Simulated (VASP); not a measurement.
# ZnSe (F-43m) in VASP: single point with HSE06

Aim: the single point of ZnSe with HSE06.

All numbers are computed with VASP 6.6.1; they aren't measurements. Logs are shortened: lines on timing, memory, paths and dates and some standing lists are left out, and cuts for length are marked.

### 1 The cell of the first run

It takes space group F-43m (No. 216, cubic). Conventional cell: a = 5.732 Å, b = 5.732 Å, c = 5.732 Å, α = 90.00°, β = 90.00°, γ = 90.00°. Zn (site symmetry -43m) has 4 Se at 2.48 Å within 3.3 Å. Se (site symmetry -43m) has 4 Zn at 2.48 Å within 3.3 Å.

### 2 Single point, HSE06

The input, POSCAR:

```
ZnSe
1.0
    0.0000000000      2.8661434335      2.8661434335
    2.8661434335      0.0000000000      2.8661434335
    2.8661434335      2.8661434335      0.0000000000
Zn Se
1 1
Direct
    0.0000000000      0.0000000000      0.0000000000
    0.7500000000      0.7500000000      0.7500000000
```

The input, INCAR.step1:

```
PREC     = Accurate       # precision mode
ENCUT    = 520            # plane-wave cutoff, eV
EDIFF    = 1E-5           # SCF threshold, eV
ISMEAR   = 0              # smearing method
SIGMA    = 0.02           # smearing width, eV
LREAL    = F              # projectors in reciprocal space
LASPH    = T              # aspherical terms in the spheres
NELM     = 100            # most SCF steps
ALGO     = Normal         # electronic algorithm
ISIF     = 2              # what is computed and relaxed
LWAVE    = T              # write WAVECAR
LCHARG   = F              # write CHGCAR
GGA      = PE             # functional
NBANDS   = 16             # bands
```

The input, INCAR.step2:

```
PREC     = Accurate       # precision mode
ENCUT    = 520            # plane-wave cutoff, eV
EDIFF    = 1E-6           # SCF threshold, eV
ISMEAR   = 0              # smearing method
SIGMA    = 0.02           # smearing width, eV
LREAL    = F              # projectors in reciprocal space
LASPH    = T              # aspherical terms in the spheres
NELM     = 100            # most SCF steps
ALGO     = Normal         # electronic algorithm
ISIF     = 2              # what is computed and relaxed
LWAVE    = F              # write WAVECAR
LCHARG   = F              # write CHGCAR
GGA      = PE             # functional
LHFCALC  = T              # exact exchange
HFSCREEN = 0.2079         # screening, 1/A
PRECFOCK = Normal       
ISTART   = 1            
NBANDS   = 16             # bands
```

The input, KPOINTS:

```
Automatic mesh
0
Gamma
  6 6 6
```

Potentials or basis: VASP PAW PBE potentials, release 64 (Zn, Se).

Started as:

```sh
$ cat potpaw_PBE.64/Zn/POTCAR potpaw_PBE.64/Se/POTCAR > POTCAR
$ cp INCAR.step1 INCAR
$ mpirun -np 1 vasp_std > vasp.out
$ cp INCAR.step2 INCAR
$ mpirun -np 1 vasp_std > vasp.out
```

OUTCAR:

```text
PREC = Accurate
   ENCUT = 520
   EDIFF = 1E-6
   ISMEAR = 0
   LREAL = F
   LASPH = T
   NELM = 100
   ISIF = 2
   GGA = PE
   LHFCALC = T
   HFSCREEN = 0.2079
   PRECFOCK = Normal
   ISTART = 1

 ion  position               nearest neighbor table
   1  0.000  0.000  0.000-   2 2.48   2 2.48   2 2.48   2 2.48
   2  0.750  0.750  0.750-   1 2.48   1 2.48   1 2.48   1 2.48

  LATTYP: Found a face centered cubic cell.
 ALAT       =     5.7322868670

  Lattice vectors:

 A1 = (   0.0000000000,   2.8661434335,   2.8661434335)
 A2 = (   2.8661434335,   0.0000000000,   2.8661434335)
 A3 = (   2.8661434335,   2.8661434335,   0.0000000000)

Analysis of symmetry for initial positions (statically):
=====================================================================
 Subroutine PRICEL returns:
 Original cell was already a primitive cell.

 Routine SETGRP: Setting up the symmetry group for a
 face centered cubic supercell.

 Subroutine GETGRP returns: Found 24 space group operations
 (whereof 24 operations were pure point group operations)
 out of a pool of 48 trial point group operations.

The static configuration has the point symmetry T_d .

Analysis of symmetry for dynamics (positions and initial velocities):
=====================================================================
 Subroutine PRICEL returns:
 Original cell was already a primitive cell.

 Routine SETGRP: Setting up the symmetry group for a
 face centered cubic supercell.

 Subroutine GETGRP returns: Found 24 space group operations
 (whereof 24 operations were pure point group operations)
 out of a pool of 48 trial point group operations.

The dynamic configuration has the point symmetry T_d .

 Subroutine INISYM returns: Found 24 space group operations
 (whereof 24 operations are pure point group operations),
 and found     1 'primitive' translations

----------------------------------------------------------------------------------------

                                     Primitive cell

  volume of cell :      47.0895

  direct lattice vectors                    reciprocal lattice vectors
     0.000000000  2.866143434  2.866143434    -0.174450446  0.174450446  0.174450446
[... 78 lines left out ...]
   LREAL  =      F    real-space projection
   EDIFFG = 0.1E-04   stopping-criterion for IOM
   NSW    =      0    number of steps for IOM
   IBRION =     -1    ionic relax: 0-MD 1-quasi-New 2-CG
   NFREE  =      0    steps in history (QN), initial steepest desc. (CG)
   ISIF   =      2    stress and relaxation
   ISYM   =      3    0-nonsym 1-usesym 2-fastsym
   POTIM  = 0.5000    time-step for ionic-motion
   TEBEG  =    0.0;   TEEND  =   0.0 temperature during run
   PSTRESS=    0.0 pullay stress
   NELECT =      18.0000    total number of electrons
   NUPDOWN=      -1.0000    fix difference up-down
   EMIN   =  10.00;   EMAX   =-10.00  energy-range for DOS
   EFERMI =   0.00;   METHOD = LEGACY
   ISMEAR =     0;   SIGMA  =   0.02  broadening in eV -4-tet -1-fermi 0-gaus
   EFERMI_NEDOS =   21; number of points for ismear=-14 and -15
   IALGO  =     38    algorithm
   IMIX   =      1    mixing-type and parameters
     AMIX     =   0.40;   BMIX     =  1.00
     AMIX_MAG =   1.60;   BMIX_MAG =  1.00
  volume/ion in A,a.u.               =      23.54       158.89
  Fermi-wavevector in a.u.,A,eV,Ry     =   1.188113  2.245208 19.206154  1.411612
  Thomas-Fermi vector in A             =   2.324250
   LORBIT       =      0    0 simple, 1 ext, 2 COOP (PROOUT), +10 PAW based schemes
   GGA     = PE    functional components
   LHFCALC =     T    Hartree Fock is set to
   PRECFOCK=normal    Normal, Fast or Accurate (Low or Medium for compatibility)
   ENCUT4O =  -1.0   cutoff for four orbital integrals eV
   NKREDX  =     1    reduce k-point grid by
   NKREDY  =     1    reduce k-point grid by
   NKREDZ  =     1    reduce k-point grid by
   AEXX    =    0.2500 exact exchange contribution
   HFSCREEN=    0.2079 screening length (either q_TF or 0.3 A-1)
   HFSCREENC=   0.2079 screening length for correlation (either q_TF or 0.3 A-1)
   ENCUTFOCK=  -1.0 apply spherical cutoff to Coloumb kernel
   IVDW    =     0    specifies the selected vdW correction
   LEPSILON=     F    determine dielectric tensor
   LRPA    =     F    only Hartree local field effects (RPA)
 non-spin polarized calculation
 Gauss-broadening in eV      SIGMA  =   0.02
  energy-cutoff  :      520.00
  volume of cell :       47.09
 maximum number of plane-waves:      1303
  NGX = 24; NGY = 24; NGZ = 24

 number of electron      18.0000018 magnetization

 Free energy of the ion-electron system (eV)
  ---------------------------------------------------
  ext. energy  EPLUGINS =         0.00000000
  ---------------------------------------------------
  free energy    TOTEN  =        -7.42647191 eV

  energy without entropy =       -7.42647191  energy(sigma->0) =       -7.42647191

 E-fermi :   0.7783     XC(G=0):  -7.6152

 val. band max:        0.6827011352   @ k =   0.0000   0.0000   0.0000
 cond. band min:       2.9339140107   @ k =   0.0000   0.0000   0.0000
 fundamental gap:      2.2512128755
 Fermi energy:         0.7782727694

 k-point     1 :       0.0000    0.0000    0.0000
  band No.  band energies     occupation
      1     -13.4701      2.00000
      2      -7.3960      2.00000
      3      -7.3960      2.00000
      4      -7.3960      2.00000
      5      -7.0946      2.00000
      6      -7.0946      2.00000
[... 281 lines left out ...]
      3      -7.2300      2.00000
      4      -7.1544      2.00000
      5      -7.0807      2.00000
      6      -6.8069      2.00000
[... 8 lines left out ...]
     15      15.7341      0.00000
     16      16.0162      0.00000

------------------------ aborting loop because EDIFF is reached ----------------------------------------

  FORCE on cell =-STRESS in cart. coord.  units (eV):
  Direction    XX          YY          ZZ          XY          YZ          ZX
  --------------------------------------------------------------------------------------
  -------------------------------------------------------------------------------------
  Total       -0.2928277     -0.2928277     -0.2928277      0.0000000     -0.0000000      0.0000000
  in kB       -9.9632030     -9.9632030     -9.9632030      0.0000000     -0.0000000      0.0000000
  external PRESSURE =      -9.9632030 kB  Pullay stress =       0.0000000 kB

 VOLUME and BASIS-vectors are now :
 -----------------------------------------------------------------------------
  energy-cutoff  :      520.00
  volume of cell :       47.09
      direct lattice vectors                 reciprocal lattice vectors
     0.000000000  2.866143434  2.866143434    -0.174450446  0.174450446  0.174450446
     2.866143434  0.000000000  2.866143434     0.174450446 -0.174450446  0.174450446
     2.866143434  2.866143434  0.000000000     0.174450446  0.174450446 -0.174450446

 POSITION                                       TOTAL-FORCE (eV/Angst)
 -----------------------------------------------------------------------------------
      0.00000      0.00000      0.00000        -0.000000     -0.000000     -0.000000
      4.29922      4.29922      4.29922         0.000000      0.000000      0.000000
 -----------------------------------------------------------------------------------
    total drift:                               -0.000108     -0.000082     -0.000064

  FREE ENERGIE OF THE ION-ELECTRON SYSTEM (eV)
  ---------------------------------------------------
  free  energy   TOTEN  =        -7.4264719124 eV

  energy  without entropy=       -7.4264719124  energy(sigma->0) =       -7.42647191
```

OSZICAR.step1:

```text
N       E                     dE             d eps       ncg     rms          rms(c)
DAV:   1     0.852208492620E+02    0.85221E+02   -0.86531E+03   512   0.126E+03
DAV:   2    -0.660575649734E+00   -0.85881E+02   -0.81255E+02   560   0.244E+02
DAV:   3    -0.626982647883E+01   -0.56093E+01   -0.55745E+01   624   0.617E+01
DAV:   4    -0.631867624494E+01   -0.48850E-01   -0.48834E-01   600   0.593E+00
DAV:   5    -0.631890731583E+01   -0.23107E-03   -0.23107E-03   688   0.378E-01    0.447E+00
DAV:   6    -0.604560290238E+01    0.27330E+00   -0.53186E-01   728   0.231E+01    0.343E+00
DAV:   7    -0.602717467175E+01    0.18428E-01   -0.15142E-01   560   0.340E+00    0.147E+00
DAV:   8    -0.602705607577E+01    0.11860E-03   -0.42127E-03   664   0.608E-01    0.438E-01
DAV:   9    -0.602732787221E+01   -0.27180E-03   -0.10601E-03   576   0.245E-01    0.684E-02
DAV:  10    -0.602743024361E+01   -0.10237E-03   -0.15643E-04   632   0.974E-02    0.172E-02
DAV:  11    -0.602743253631E+01   -0.22927E-05   -0.29285E-05   600   0.466E-02
   1 F= -.60274325E+01 E0= -.60274325E+01  d E =-.446669E-22
```

Wall time 59 min (1 thread of AMD EPYC 7R13 (Zen 3), shared host); peak memory 0.27 GiB.

What came out:

* Free energy: -7.4265 eV
* Pressure: -1.0 GPa
* Band gap on the k mesh: 2.25 eV

Caveat: the PAW data sets were made with another functional, which shifts forces and pressure a little.
